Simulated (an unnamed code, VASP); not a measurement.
## SnO: VASP beside the unnamed code

INCAR

```
PREC = Accurate ; ENCUT = 1340
EDIFF = 1E-6 ; ISMEAR = 0
SIGMA = 0.01 ; LREAL = False
LASPH = True ; NELM = 120
ALGO = Normal ; ISIF = 2
LWAVE = False ; LCHARG = True
LELF = True ; LVHAR = True
NBANDS = 28 ; GGA_COMPAT = False
```

File KPOINTS:

```
Automatic mesh
0
Gamma
  4 3 3
```

Contents of POSCAR:

```
SnO
1.0
    3.3550050000      0.0000000000      0.0000000000
    0.0000000000      5.6741040000      0.0000000000
    0.0000000000      0.0000000000      4.2219700000
Sn O
2 2
Direct
   -0.0048402761      0.2037011005      0.4898790704
    0.4982497135      0.7513090123     -0.0112566988
   -0.0036143549      0.8832076459      0.7360605731
    0.4962030058      0.0716454550      0.2384455256
```

Input for the unnamed code:

```yaml
crystal:
  lattice:
    - [3.355005, 0.0, 0.0]
    - [0.0, 5.674104, 0.0]
    - [0.0, 0.0, 4.22197]
  atoms:
    - { symbol: Sn, position: [-0.004840276086194627, 0.20370110050892867, 0.48987907036522194] }
    - { symbol: Sn, position: [0.4982497134798482, 0.7513090123471607, -0.01125669879047472] }
    - { symbol: O, position: [-0.003614354850553111, 0.8832076459011976, 0.7360605730679328] }
    - { symbol: O, position: [0.4962030058187121, 0.07164545499552294, 0.23844552558389323] }
kpoints:
  mp_grid:
    grid: [4, 3, 3]
hamiltonian:
  xc: lda
scf:
  occupations:
    method: fixed
output:
  forces: true
```

Alike in both runs: task single point; functional LDA; k mesh 4 × 3 × 3; no spin polarisation.

```csv
,VASP,unnamed code
version,VASP 6.6.1,unnamed code
potentials or method,"VASP PAW LDA potentials, release 64 (Sn_d, O_h), cutoff 1340 eV","plane waves, PAW"
occupations,"gaussian, width 0.01 eV",fixed
valence electrons in the cell,40,40
```

The unnamed code gave:

* rms of the force components (eV/Å): 0.032

Estimate VASP's values.

rms of the force components (eV/Å): 0.066.

LDA's correlation is that of Perdew and Zunger in VASP and of Perdew and Wang (1992) in the unnamed code. Atom by atom the forces differ by 0.044 eV/Å (rms over components).

The k mesh is coarse, so the values compare programs but aren't converged.
